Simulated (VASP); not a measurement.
A run of VASP 6.6.1 is set up as follows.

POSCAR

```
BaTiO3
1.0
    3.9855000000      0.0000000000      0.0000000000
    0.0000000000      2.8369000000      2.8451500000
    0.0000000000     -2.8369000000      2.8451500000
Ba Ti O
1 1 3
Direct
    0.0000000000      0.0000000000      0.0000000000
    0.5000000000      0.5124000000      0.5124000000
    0.5000000000      0.9918400000      0.5052400000
    0.5000000000      0.5052400000      0.9918400000
    0.0000000000      0.4874000000      0.4874000000
```

INCAR.step1

```
PREC     = Accurate       # precision mode
ENCUT    = 520            # plane-wave cutoff, eV
ISMEAR   = -1             # smearing method
SIGMA    = 0.05           # smearing width, eV
LREAL    = False          # projectors in reciprocal space
LASPH    = True           # aspherical terms in the spheres
NELM     = 150            # most SCF steps
LMAXMIX  = 4              # l up to which the mixer works
LDAU     = True           # DFT+U
LDAUTYPE = 2            
LDAUL    = -1 2 -1        # shell
LDAUU    = 0 5 0          # U, eV
LDAUJ    = 0 0 0        
NBANDS   = 28             # bands
GGA      = PE             # functional
ALGO     = Normal         # electronic algorithm
EDIFF    = 1E-4           # SCF threshold, eV
LWAVE    = True           # write WAVECAR
LCHARG   = False          # write CHGCAR
```

File INCAR.step2:

```
PREC     = Accurate       # precision mode
ENCUT    = 520            # plane-wave cutoff, eV
EDIFF    = 1E-7           # SCF threshold, eV
ISMEAR   = -1             # smearing method
SIGMA    = 0.05           # smearing width, eV
LREAL    = False          # projectors in reciprocal space
LASPH    = True           # aspherical terms in the spheres
NELM     = 150            # most SCF steps
ALGO     = Normal         # electronic algorithm
ISIF     = 2              # what is computed and relaxed
LWAVE    = False          # write WAVECAR
LCHARG   = True           # write CHGCAR
LMAXMIX  = 4              # l up to which the mixer works
LDAU     = True           # DFT+U
LDAUTYPE = 2            
LDAUL    = -1 2 -1        # shell
LDAUU    = 0 5 0          # U, eV
LDAUJ    = 0 0 0        
LDAUPRINT= 1            
METAGGA  = R2SCAN         # meta-GGA
LMIXTAU  = True         
LELF     = True           # ELF
LVHAR    = True         
NBANDS   = 28             # bands
ISTART   = 1
```

The input KPOINTS:

```
Automatic mesh
0
Gamma
  7 7 7
```

Potentials or basis: VASP PAW PBE potentials, release 64 (Ba_sv, Ti_sv, O).

Command:

```bash
$ cat potpaw_PBE.64/Ba_sv/POTCAR potpaw_PBE.64/Ti_sv/POTCAR potpaw_PBE.64/O/POTCAR > POTCAR
$ cp INCAR.step1 INCAR
$ mpirun -np 1 vasp_std > vasp.out
$ cp INCAR.step2 INCAR
$ mpirun -np 1 vasp_std > vasp.out
```

(1) What does it give for the largest force?

(2) What does it give for the band gap on the k mesh?

Answers

(1) 0.676 eV/Å.

(2) 2.98 eV (least direct gap 3.17 eV).

Caveat: the PAW data sets were made with another functional, which shifts forces and pressure a little; spin-orbit coupling is left out, which moves the levels of the heavy elements.

The r2SCAN+U single point behind this (5 atoms in its input) took 3.5 min on one MPI rank of AMD EPYC 9R45 (Zen 5). The host was shared with other jobs, which can slow a run.
